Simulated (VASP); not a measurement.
Input of a VASP 6.6.1 run:

File INCAR:

```
PREC     = Accurate       # precision mode
ENCUT    = 520            # plane-wave cutoff, eV
EDIFF    = 1E-6           # SCF threshold, eV
ISMEAR   = 0              # smearing method
SIGMA    = 0.1            # smearing width, eV
LREAL    = Auto         
LASPH    = T              # aspherical terms in the spheres
NELM     = 100            # most SCF steps
ALGO     = Normal         # electronic algorithm
ISIF     = 2              # what is computed and relaxed
LWAVE    = F              # write WAVECAR
LCHARG   = F              # write CHGCAR
GGA      = PS             # functional
NBANDS   = 66             # bands
ISYM     = 0
```

The input KPOINTS:

```
Automatic mesh
0
Gamma
  3 3 3
```

File POSCAR:

```
AlInGaBAs4
1.0
   -5.5135099221      5.5117159065     -0.0036090184
   -5.5504794747     -0.0388118916      5.6471615525
   -0.0018761731      5.5074306669      5.6059724262
B Al Ga As In
2 2 2 8 2
Direct
    0.9972908975      0.5017763696      0.0039952416
    0.4967890505      0.5020672536      0.0041245814
    0.0004952431      0.0013109129      0.5012734874
    0.5011110879      0.5014369693      0.4992333963
    0.5002142210      0.0000562481      0.5006497715
    0.0007965451      0.5009923179      0.4982496558
    0.8717593157      0.8709404630      0.3888371600
    0.3714562024      0.8708291455      0.3871773414
    0.8858954318      0.3854415137      0.3437058558
    0.8937452441      0.8262455887      0.8780522229
    0.3866263819      0.3854772965      0.3445924852
    0.3919266743      0.8271839833      0.8795146608
    0.8528031488      0.4063285446      0.8905173264
    0.3528266700      0.4079467610      0.8901598374
    0.9947530831      0.0049470257      0.9945391735
    0.4965153424      0.0060928088      0.9923076845
```

Potentials or basis: VASP PAW PBE potentials, release 64 (B, Al, Ga_d, As, In_d).

Run with:

```console
$ cat potpaw_PBE.64/B/POTCAR potpaw_PBE.64/Al/POTCAR potpaw_PBE.64/Ga_d/POTCAR potpaw_PBE.64/As/POTCAR potpaw_PBE.64/In_d/POTCAR > POTCAR
$ mpirun -np 1 vasp_std > vasp.out
```

**Question.** What does it give for the band gap on the k mesh?

**Answer.** 0.09 eV.

**Question.** Estimate the largest force.

**Answer.** 0.057 eV/Å.

Forces on the atoms (eV/Å):
```
B   -0.001  0.040 -0.002
B    0.006  0.030 -0.009
Al  -0.004 -0.012  0.014
Al   0.001  0.021  0.004
Ga  -0.004  0.008  0.020
Ga  -0.014  0.029  0.024
As   0.023 -0.031 -0.022
As  -0.004 -0.003  0.005
As   0.015 -0.012 -0.013
As  -0.030 -0.012  0.031
As   0.028 -0.018 -0.023
As  -0.044 -0.011  0.027
As   0.027 -0.039 -0.032
As   0.028 -0.033 -0.025
In  -0.011  0.016 -0.006
In  -0.016  0.028  0.006
```

Caveat: semilocal functionals underestimate gaps, and a narrow one can read as zero; the PAW data sets were made with another functional, which shifts forces and pressure a little; spin-orbit coupling is left out, which moves the levels of the heavy elements. A k mesh can miss the band edges.

Timing: the PBEsol single point behind this (16 atoms in its input) needed 16 min of wall time on one MPI rank of AMD EPYC 7R13 (Zen 3). The host was shared with other jobs, which can slow a run.
